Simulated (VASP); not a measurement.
# Lu (I4_1/amd) in VASP: single point with LDA

Aim: the single point of Lu with LDA.

Program: VASP 6.6.1. These are calculated values, not measurements. Logs are shortened: lines on timing, memory, paths and dates and some standing lists are left out, and cuts for length are marked.

### Step 1. The cell of the first run

It takes space group I4_1/amd (No. 141, tetragonal). The conventional cell has a = 4.179 Å, b = 4.179 Å, c = 2.447 Å, α = 90.00°, β = 90.00°, γ = 90.00°. Lu (site symmetry -4m2) has 10 Lu at 2.18 to 2.78 Å within 2.9 Å.

### Step 2. Single point, LDA

INCAR reads:

```
PREC = Accurate ; ENCUT = 520
EDIFF = 1E-7 ; ISMEAR = -1
SIGMA = 0.08 ; LREAL = F
LASPH = T ; NELM = 60
ALGO = Normal ; ISIF = 2
LWAVE = F ; LCHARG = T
GGA = CA ; LELF = T
LVHAR = T ; NBANDS = 32
```

KPOINTS reads:

```
Automatic mesh
0
Gamma
  18 18 18
```

POSCAR reads:

```
Lu
1.0
   -2.0893203141      2.0893203141      1.2234019920
    2.0893203141     -2.0893203141      1.2234019920
    2.0893203141      2.0893203141     -1.2234019920
Lu
2
Direct
   -0.3750000000     -0.1250000000     -0.2500000000
    0.3750000000      0.1250000000      0.2500000000
```

Potentials or basis: VASP PAW PBE potentials, release 64 (Lu).

Command:

```sh
$ cat potpaw_PBE.64/Lu/POTCAR > POTCAR
$ mpirun -np 1 vasp_std > vasp.out
```

OUTCAR:

```text
PREC = Accurate
   ENCUT = 520
   EDIFF = 1E-7
   ISMEAR = -1
   LREAL = F
   LASPH = T
   NELM = 60
   ISIF = 2
   GGA = CA

 ion  position               nearest neighbor table
   1  0.625  0.875  0.750-   2 2.18   2 2.18   2 2.18   2 2.18   2 2.78   2 2.78   2 2.78   2 2.78
                             2 3.70   2 3.70
   2  0.375  0.125  0.250-   1 2.18   1 2.18   1 2.18   1 2.18   1 2.78   1 2.78   1 2.78   1 2.78
                             1 3.70   1 3.70

  LATTYP: Found a body centered tetragonal cell.
 ALAT       =     4.1786406282
 C/A-ratio  =     0.5855502307

  Lattice vectors:

 A1 = (  -2.0893203141,   2.0893203141,   1.2234019920)
 A2 = (   2.0893203141,  -2.0893203141,   1.2234019920)
 A3 = (   2.0893203141,   2.0893203141,  -1.2234019920)

Analysis of symmetry for initial positions (statically):
=====================================================================
 Subroutine PRICEL returns:
 Original cell was already a primitive cell.

 Routine SETGRP: Setting up the symmetry group for a
 body centered tetragonal supercell.

 Subroutine GETGRP returns: Found 16 space group operations
 (whereof  4 operations were pure point group operations)
 out of a pool of 16 trial point group operations.

The static configuration has the point symmetry C_2h.
 The point group associated with its full space group is D_4h.

Analysis of symmetry for dynamics (positions and initial velocities):
=====================================================================
 Subroutine PRICEL returns:
 Original cell was already a primitive cell.

 Routine SETGRP: Setting up the symmetry group for a
 body centered tetragonal supercell.

 Subroutine GETGRP returns: Found 16 space group operations
 (whereof  4 operations were pure point group operations)
 out of a pool of 16 trial point group operations.

The dynamic configuration has the point symmetry C_2h.
 The point group associated with its full space group is D_4h.

 Subroutine INISYM returns: Found 16 space group operations
 (whereof  4 operations are pure point group operations),
 and found     1 'primitive' translations

----------------------------------------------------------------------------------------

                                     Primitive cell

  volume of cell :      21.3619

  direct lattice vectors                    reciprocal lattice vectors
    -2.089320314  2.089320314  1.223401992     0.000000000  0.239312276  0.408696408
     2.089320314 -2.089320314  1.223401992     0.239312276  0.000000000  0.408696408
     2.089320314  2.089320314 -1.223401992     0.239312276  0.239312276  0.000000000

  length of vectors
     3.198004250  3.198004250  3.198004250     0.473606503  0.473606503  0.338438667

  position of ions in fractional coordinates (direct lattice)
     0.625000000  0.875000000  0.750000000
     0.375000000  0.125000000  0.250000000

  ion indices of the primitive-cell ions
   primitive index   ion index
                 1           1
                 2           2

----------------------------------------------------------------------------------------

 KPOINTS: Automatic mesh

Automatic generation of k-mesh.
 Grid dimensions read from file:
 generate k-points for:   18   18   18

 Generating k-lattice:

  Cartesian coordinates                     Fractional coordinates (reciprocal lattice)
     0.000000000  0.013295126  0.022705356     0.055555556 -0.000000000  0.000000000
     0.013295126  0.000000000  0.022705356    -0.000000000  0.055555556  0.000000000
     0.013295126  0.013295126  0.000000000     0.000000000  0.000000000  0.055555556

  Length of vectors
     0.026311472  0.026311472  0.018802148

  Shift w.r.t. Gamma in fractional coordinates (k-lattice)
     0.000000000  0.000000000  0.000000000

 Subroutine IBZKPT returns following result:
 ===========================================

 Found    480 irreducible k-points:

 Following reciprocal coordinates:
            Coordinates               Weight
  0.000000  0.000000  0.000000      1.000000
  0.055556  0.000000  0.000000      8.000000
  0.111111  0.000000  0.000000      8.000000
  0.166667 -0.000000  0.000000      8.000000
  0.222222  0.000000  0.000000      8.000000
  0.277778  0.000000 -0.000000      8.000000
[... 16 lines left out ...]
 -0.277778  0.055556  0.000000     16.000000
 -0.222222  0.055556 -0.000000     16.000000
 [... further k-points ...]
   k-points           NKPTS =    480   k-points in BZ     NKDIM =    480   number of bands    NBANDS=     32
   number of dos      NEDOS =    301   number of ions     NIONS =      2
   total plane-waves  NPLWV =  13824
   dimension x,y,z NGX =    24 NGY =   24 NGZ =   24
   dimension x,y,z NGXF=    48 NGYF=   48 NGZF=   48
   ions per type =               2
   NGX,Y,Z   is equivalent  to a cutoff of  12.48, 12.48, 12.48 a.u.
   NGXF,Y,Z  is equivalent  to a cutoff of  24.95, 24.95, 24.95 a.u.
 SYSTEM =  unknown system
   PREC   = accura    normal or accurate (medium, high low for compatibility)
   ISTART =      0    job   : 0-new  1-cont  2-samecut
   ICHARG =      2    charge: 1-file 2-atom 10-const
   ISPIN  =      1    spin polarized calculation?
   LNONCOLLINEAR =      F non collinear calculations
   LSORBIT =      F    spin-orbit coupling
   LASPH  =      T    aspherical Exc in radial PAW
   ENCUT  =  520.0 eV  38.22 Ry    6.18 a.u.   5.95  5.95  5.95*2*pi/ulx,y,z
   NELM   =     60;   NELMIN=  2; NELMDL= -5     # of ELM steps
   EDIFF  = 0.1E-06   stopping-criterion for ELM
   LREAL  =      F    real-space projection
   EDIFFG = 0.1E-05   stopping-criterion for IOM
   NSW    =      0    number of steps for IOM
   IBRION =     -1    ionic relax: 0-MD 1-quasi-New 2-CG
   NFREE  =      0    steps in history (QN), initial steepest desc. (CG)
   ISIF   =      2    stress and relaxation
   ISYM   =      2    0-nonsym 1-usesym 2-fastsym
   POTIM  = 0.5000    time-step for ionic-motion
   TEBEG  =    0.0;   TEEND  =   0.0 temperature during run
   PSTRESS=    0.0 pullay stress
   NELECT =      50.0000    total number of electrons
   NUPDOWN=      -1.0000    fix difference up-down
   EMIN   =  10.00;   EMAX   =-10.00  energy-range for DOS
   EFERMI =   0.00;   METHOD = LEGACY
   ISMEAR =    -1;   SIGMA  =   0.08  broadening in eV -4-tet -1-fermi 0-gaus
   EFERMI_NEDOS =   21; number of points for ismear=-14 and -15
   IALGO  =     38    algorithm
   IMIX   =      4    mixing-type and parameters
     AMIX     =   0.40;   BMIX     =  1.00
     AMIX_MAG =   1.60;   BMIX_MAG =  1.00
  volume/ion in A,a.u.               =      10.68        72.08
  Fermi-wavevector in a.u.,A,eV,Ry     =   2.173627  4.107560 64.282845  4.724656
  Thomas-Fermi vector in A             =   3.143739
   LORBIT       =      0    0 simple, 1 ext, 2 COOP (PROOUT), +10 PAW based schemes
   GGA     = CA    functional components
   LHFCALC =     F    Hartree Fock is set to
   AEXX    =    0.0000 exact exchange contribution
   IVDW    =     0    specifies the selected vdW correction
   LEPSILON=     F    determine dielectric tensor
   LRPA    =     F    only Hartree local field effects (RPA)
 non-spin polarized calculation
  energy-cutoff  :      520.00
  volume of cell :       21.36
 maximum number of plane-waves:       589
   NGX = 11   NGY = 11   NGZ = 11

 number of electron      49.9999988 magnetization

 Free energy of the ion-electron system (eV)
  ---------------------------------------------------
  ext. energy  EPLUGINS =         0.00000000
  ---------------------------------------------------
  free energy    TOTEN  =         2.11703562 eV

  energy without entropy =        2.14263911  energy(sigma->0) =        2.12983736

 E-fermi :   7.0975     XC(G=0): -17.2901

 val. band max:        7.0953488218   @ k =  -0.0556  -0.3889   0.0556
 cond. band min:       7.0985679538   @ k =   0.5000   0.2778   0.1111
 fundamental gap:      0.0032191320
 Fermi energy:         7.0974764400

 k-point     1 :       0.0000    0.0000    0.0000
  band No.  band energies     occupation
      1     -50.9612      2.00000
      2     -47.5879      2.00000
      3     -23.7202      2.00000
      4     -23.7202      2.00000
      5     -17.8043      2.00000
      6     -17.6513      2.00000
[... 24 lines left out ...]
     31      13.5075      0.00000
     32      25.0222      0.00000

 k-point     2 :       0.0556    0.0000    0.0000
  band No.  band energies     occupation
      1     -50.9252      2.00000
      2     -47.5952      2.00000
      3     -23.7169      2.00000
      4     -23.6523      2.00000
      5     -17.9880      2.00000
      6     -17.8492      2.00000
[... 24 lines left out ...]
     31      15.0280      0.00000
     32      24.7723      0.00000

 k-point     3 :       0.1111    0.0000    0.0000
  band No.  band energies     occupation
      1     -50.8199      2.00000
      2     -47.6175      2.00000
      3     -23.7068      2.00000
      4     -23.4583      2.00000
      5     -18.5313      2.00000
      6     -18.3517      2.00000
[... 24 lines left out ...]
     31      16.7069      0.00000
     32      23.6620      0.00000

 k-point     4 :       0.1667   -0.0000    0.0000
  band No.  band energies     occupation
      1     -50.6528      2.00000
      2     -47.6553      2.00000
      3     -23.6894      2.00000
      4     -23.1722      2.00000
      5     -19.3740      2.00000
      6     -18.9612      2.00000
[... 24 lines left out ...]
     31      17.3236      0.00000
     32      23.2270      0.00000

 k-point     5 :       0.2222    0.0000    0.0000
  band No.  band energies     occupation
      1     -50.4365      2.00000
      2     -47.7092      2.00000
      3     -23.6650      2.00000
      4     -22.8678      2.00000
      5     -20.3130      2.00000
      6     -19.5690      2.00000
[... 584 lines left out ...]
     31      17.6783      0.00000
     32      18.3384      0.00000

 k-point    22 :      -0.3333    0.0556    0.0000
  band No.  band energies     occupation
      1     -50.0837      2.00000
      2     -47.8994      2.00000
      3     -23.7067      2.00000
      4     -22.4874      2.00000
      5     -21.3487      2.00000
      6     -19.7973      2.00000
[... 24 lines left out ...]
     31      16.4554      0.00000
     32      19.5676      0.00000

 k-point    23 :      -0.2778    0.0556    0.0000
  band No.  band energies     occupation
      1     -50.3386      2.00000
      2     -47.8240      2.00000
      3     -23.7283      2.00000
      4     -22.5745      2.00000
      5     -20.5611      2.00000
      6     -19.4597      2.00000
[... 24 lines left out ...]
     31      16.8287      0.00000
     32      21.1740      0.00000

 k-point    24 :      -0.2222    0.0556   -0.0000
  band No.  band energies     occupation
      1     -50.5685      2.00000
      2     -47.7567      2.00000
      3     -23.7389      2.00000
      4     -22.8958      2.00000
      5     -19.6292      2.00000
      6     -18.9179      2.00000
[... 24 lines left out ...]
     31      17.2614      0.00000
     32      22.3698      0.00000

 [... further k-points ...]
[... 5 lines left out ...]
  --------------------------------------------------------------------------------------
  -------------------------------------------------------------------------------------
  Total       36.9240476     36.9240476     34.7242612     -0.0000000      0.0000000     -0.0000000
  in kB     2769.3679129   2769.3679129   2604.3801009     -0.0000000      0.0000000     -0.0000000
  external PRESSURE =    2714.3719756 kB  Pullay stress =       0.0000000 kB

 VOLUME and BASIS-vectors are now :
 -----------------------------------------------------------------------------
  energy-cutoff  :      520.00
  volume of cell :       21.36
      direct lattice vectors                 reciprocal lattice vectors
    -2.089320314  2.089320314  1.223401992     0.000000000  0.239312276  0.408696408
     2.089320314 -2.089320314  1.223401992     0.239312276  0.000000000  0.408696408
     2.089320314  2.089320314 -1.223401992     0.239312276  0.239312276  0.000000000

 POSITION                                       TOTAL-FORCE (eV/Angst)
 -----------------------------------------------------------------------------------
      2.08932      1.04466      0.91755        -0.000000      0.000000      0.000000
      0.00000      1.04466      0.30585         0.000000     -0.000000     -0.000000
 -----------------------------------------------------------------------------------
    total drift:                               -0.000000      0.000000      0.000000

  FREE ENERGIE OF THE ION-ELECTRON SYSTEM (eV)
  ---------------------------------------------------
  free  energy   TOTEN  =         2.1170356199 eV

  energy  without entropy=        2.1426391068  energy(sigma->0) =        2.12983736
```

It took 3.5 min on 1 thread of Intel Xeon Platinum 8488C (Sapphire Rapids), shared host; peak memory 0.36 GiB.

Results:

```
Free energy            : 2.1170 eV
Pressure               : 271.4 GPa
Band gap on the k mesh : zero (bands 25 and 26 overlap by 4.69 eV)
```

Caveat: the stress differs along the axes, from 260 to 277 GPa; the PAW data sets were made with another functional, which shifts forces and pressure a little; spin-orbit coupling is left out, which moves the levels of the heavy elements.
